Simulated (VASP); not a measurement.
A run of VASP 6.6.1:

The input INCAR:

```
ALGO = Normal ; EDIFF = 1E-6
ENCUT = 600 ; GGA = PS
GGA_COMPAT = False ; ISIF = 2
ISMEAR = -1 ; LASPH = True
LCHARG = False ; LREAL = False
LWAVE = False ; NBANDS = 16
NELM = 120 ; PREC = Accurate
SIGMA = 0.05
```

The input KPOINTS:

```
k-points
0
Gamma
  8 8 8
```

POSCAR

```
NbC
1.0
    0.0000000000      2.2345500000      2.2345500000
    2.2345500000      0.0000000000      2.2345500000
    2.2345500000      2.2345500000      0.0000000000
Nb C
1 1
Direct
    0.0000000000      0.0000000000      0.0000000000
    0.5000000000      0.5000000000      0.5000000000
```

Potentials or basis: VASP PAW PBE potentials, release 64 (Nb_sv, C).

Command:

```console
$ cat potpaw_PBE.64/Nb_sv/POTCAR potpaw_PBE.64/C/POTCAR > POTCAR
$ mpirun -np 1 vasp_std > vasp.out
```

Hardware: 1 thread of Intel Xeon 6975P-C, on a shared host.

Problem. How long does it take, and how much memory?

Solution. It took 15 s on 1 thread of Intel Xeon 6975P-C (shared host), peak memory 0.16 GiB. Counts: scf iterations 12, k points 29.
